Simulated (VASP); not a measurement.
# Nb2SnSe (P-4m2) in VASP: single point with PBE

Aim: the single point of Nb2SnSe with PBE.

All numbers are computed with VASP 6.6.1; they aren't measurements. Logs are shortened: lines on timing, memory, paths and dates and some standing lists are left out, and cuts for length are marked.

### Step 1. The cell of the first run

Symmetry: P-4m2, No. 115, tetragonal system. The conventional cell has a = 4.524 Å, b = 4.524 Å, c = 5.676 Å, α = 90.00°, β = 90.00°, γ = 90.00°. Nb (site symmetry 2mm) has 2 Se at 2.43 Å and 2 Sn at 2.98 Å within 3.2 Å. Sn (site symmetry -4m2) has 2 Se at 2.84 Å and 4 Nb at 2.98 Å within 3.7 Å. Se (site symmetry -4m2) has 4 Nb at 2.43 Å and 2 Sn at 2.84 Å within 3.2 Å.

The cell was generated, and may not be a known phase.

### Step 2. Single point, PBE

File INCAR:

```
ALGO = Normal
EDIFF = 1E-6
ENCUT = 500
GGA = PE
GGA_COMPAT = False
ISIF = 2
ISMEAR = 0
LASPH = True
LCHARG = False
LREAL = False
LWAVE = False
NBANDS = 31
NELM = 120
PREC = Accurate
SIGMA = 0.15
```

File KPOINTS:

```
k-points
0
Gamma
  3 3 3
```

File POSCAR:

```
Nb2SnSe
1.0
    4.5242084971      0.0000000000      0.0000000000
    0.0000000000      4.5242084971      0.0000000000
    0.0000000000      0.0000000000      5.6757253937
Nb Sn Se
2 1 1
Direct
    0.0000000000      0.5000000000      0.3421739039
    0.5000000000      0.0000000000      0.6578260961
    0.0000000000      0.0000000000      0.0000000000
    0.0000000000      0.0000000000      0.5000000000
```

Potentials or basis: VASP PAW PBE potentials, release 64 (Nb_sv, Sn_d, Se).

Started as:

```bash
> cat potpaw_PBE.64/Nb_sv/POTCAR potpaw_PBE.64/Sn_d/POTCAR potpaw_PBE.64/Se/POTCAR > POTCAR
> mpirun -np 1 vasp_std > vasp.out
```

OUTCAR:

```text
EDIFF = 1E-6
   ENCUT = 500
   GGA = PE
   ISIF = 2
   ISMEAR = 0
   LASPH = True
   LREAL = False
   NELM = 120
   PREC = Accurate

 ion  position               nearest neighbor table
   1  0.000  0.500  0.342-   4 2.43   4 2.43   3 2.98   3 2.98
   2  0.500  0.000  0.658-   4 2.43   4 2.43   3 2.98   3 2.98
   3  0.000  0.000  0.000-   4 2.84   4 2.84   1 2.98   2 2.98   1 2.98   2 2.98
   4  0.000  0.000  0.500-   1 2.43   2 2.43   1 2.43   2 2.43   3 2.84   3 2.84

  LATTYP: Found a simple tetragonal cell.
 ALAT       =     4.5242084971
 C/A-ratio  =     1.2545233928

  Lattice vectors:

 A1 = (   4.5242084971,   0.0000000000,   0.0000000000)
 A2 = (   0.0000000000,   4.5242084971,   0.0000000000)
 A3 = (   0.0000000000,   0.0000000000,   5.6757253937)

Analysis of symmetry for initial positions (statically):
=====================================================================
 Subroutine PRICEL returns:
 Original cell was already a primitive cell.

 Routine SETGRP: Setting up the symmetry group for a
 simple tetragonal supercell.

 Subroutine GETGRP returns: Found  8 space group operations
 (whereof  8 operations were pure point group operations)
 out of a pool of 16 trial point group operations.

The static configuration has the point symmetry D_2d.

Analysis of symmetry for dynamics (positions and initial velocities):
=====================================================================
 Subroutine PRICEL returns:
 Original cell was already a primitive cell.

 Routine SETGRP: Setting up the symmetry group for a
 simple tetragonal supercell.

 Subroutine GETGRP returns: Found  8 space group operations
 (whereof  8 operations were pure point group operations)
 out of a pool of 16 trial point group operations.

The dynamic configuration has the point symmetry D_2d.

 Subroutine INISYM returns: Found  8 space group operations
 (whereof  8 operations are pure point group operations),
 and found     1 'primitive' translations

----------------------------------------------------------------------------------------

                                     Primitive cell

  volume of cell :     116.1734

[... 68 lines left out ...]
   LNONCOLLINEAR =      F non collinear calculations
   LSORBIT =      F    spin-orbit coupling
   LASPH  =      T    aspherical Exc in radial PAW
   ENCUT  =  500.0 eV  36.75 Ry    6.06 a.u.   8.25  8.25 10.35*2*pi/ulx,y,z
   NELM   =    120;   NELMIN=  2; NELMDL= -5     # of ELM steps
   EDIFF  = 0.1E-05   stopping-criterion for ELM
   LREAL  =      F    real-space projection
   EDIFFG = 0.1E-04   stopping-criterion for IOM
   NSW    =      0    number of steps for IOM
   IBRION =     -1    ionic relax: 0-MD 1-quasi-New 2-CG
   NFREE  =      0    steps in history (QN), initial steepest desc. (CG)
   ISIF   =      2    stress and relaxation
   ISYM   =      2    0-nonsym 1-usesym 2-fastsym
   POTIM  = 0.5000    time-step for ionic-motion
   TEBEG  =    0.0;   TEEND  =   0.0 temperature during run
   PSTRESS=    0.0 pullay stress
   NELECT =      46.0000    total number of electrons
   NUPDOWN=      -1.0000    fix difference up-down
   EMIN   =  10.00;   EMAX   =-10.00  energy-range for DOS
   EFERMI =   0.00;   METHOD = LEGACY
   ISMEAR =     0;   SIGMA  =   0.15  broadening in eV -4-tet -1-fermi 0-gaus
   EFERMI_NEDOS =   21; number of points for ismear=-14 and -15
   IALGO  =     38    algorithm
   IMIX   =      4    mixing-type and parameters
     AMIX     =   0.40;   BMIX     =  1.00
     AMIX_MAG =   1.60;   BMIX_MAG =  1.00
  volume/ion in A,a.u.               =      29.04       195.99
  Fermi-wavevector in a.u.,A,eV,Ry     =   1.202150  2.271734 19.662651  1.445164
  Thomas-Fermi vector in A             =   2.337939
   LORBIT       =      0    0 simple, 1 ext, 2 COOP (PROOUT), +10 PAW based schemes
   GGA     = PE    functional components
   LHFCALC =     F    Hartree Fock is set to
   AEXX    =    0.0000 exact exchange contribution
   IVDW    =     0    specifies the selected vdW correction
   LEPSILON=     F    determine dielectric tensor
   LRPA    =     F    only Hartree local field effects (RPA)
 non-spin polarized calculation
 Gauss-broadening in eV      SIGMA  =   0.15
  energy-cutoff  :      500.00
  volume of cell :      116.17
 maximum number of plane-waves:      2969
 NGX is ok and might be reduce to    36
   NGX = 17   NGY = 17   NGZ = 21

 number of electron      46.0000008 magnetization

 Free energy of the ion-electron system (eV)
  ---------------------------------------------------
  ext. energy  EPLUGINS =         0.00000000
  ---------------------------------------------------
  free energy    TOTEN  =       -23.59768052 eV

  energy without entropy =      -23.53444487  energy(sigma->0) =      -23.56606270

 E-fermi :   5.3481     XC(G=0):  -9.4518

 val. band max:        5.2852749344   @ k =   0.3333   0.3333   0.0000
 cond. band min:       5.4313280481   @ k =   0.3333   0.0000   0.0000
 fundamental gap:      0.1460531137
 Fermi energy:         5.3480907196

 k-point     1 :       0.0000    0.0000    0.0000
  band No.  band energies     occupation
      1     -49.8817      2.00000
      2     -49.8704      2.00000
      3     -26.0506      2.00000
      4     -26.0058      2.00000
      5     -25.9882      2.00000
      6     -25.9882      2.00000
[... 193 lines left out ...]
     30       8.4086      0.00000
     31       9.1814      0.00000

------------------------ aborting loop because EDIFF is reached ----------------------------------------

  FORCE on cell =-STRESS in cart. coord.  units (eV):
  Direction    XX          YY          ZZ          XY          YZ          ZX
  --------------------------------------------------------------------------------------
  -------------------------------------------------------------------------------------
  Total       -0.1041269     -0.1041269      0.1726043      0.0000000      0.0000000      0.0000000
  in kB       -1.4360411     -1.4360411      2.3804313      0.0000000      0.0000000      0.0000000
  external PRESSURE =      -0.1638836 kB  Pullay stress =       0.0000000 kB

 VOLUME and BASIS-vectors are now :
 -----------------------------------------------------------------------------
  energy-cutoff  :      500.00
  volume of cell :      116.17
      direct lattice vectors                 reciprocal lattice vectors
     4.524208497  0.000000000  0.000000000     0.221033138  0.000000000  0.000000000
     0.000000000  4.524208497  0.000000000     0.000000000  0.221033138  0.000000000
     0.000000000  0.000000000  5.675725394     0.000000000  0.000000000  0.176188933

 POSITION                                       TOTAL-FORCE (eV/Angst)
 -----------------------------------------------------------------------------------
      0.00000      2.26210      1.94209         0.000000      0.000000      0.005344
      2.26210      0.00000      3.73364        -0.000000      0.000000     -0.005344
      0.00000      0.00000      0.00000         0.000000      0.000000      0.000000
      0.00000      0.00000      2.83786         0.000000     -0.000000      0.000000
 -----------------------------------------------------------------------------------
    total drift:                                0.000000      0.000000     -0.000000

  FREE ENERGIE OF THE ION-ELECTRON SYSTEM (eV)
  ---------------------------------------------------
  free  energy   TOTEN  =       -23.5976805234 eV

  energy  without entropy=      -23.5344448741  energy(sigma->0) =      -23.56606270
```

Run time: 46 s. Hardware: 1 thread of Intel Xeon 8259CL, shared host; peak memory 0.23 GiB.

What came out:

```yaml
Free_energy: -23.5977 eV
Pressure: 0.0 GPa
Largest_force: 0.005 eV/Å
Band_gap_on_the_k_mesh: zero (bands 23 and 24 overlap by 0.15 eV)
```

Forces on the atoms (eV/Å):
```
Nb   0.000  0.000  0.005
Nb   0.000  0.000 -0.005
Sn   0.000  0.000  0.000
Se   0.000  0.000  0.000
```

Caveat: the k points lie up to 0.46 Å⁻¹ apart; spin-orbit coupling is left out, which moves the levels of the heavy elements.

The gap in the log of VASP goes by the Fermi energy; the results here count the filled bands.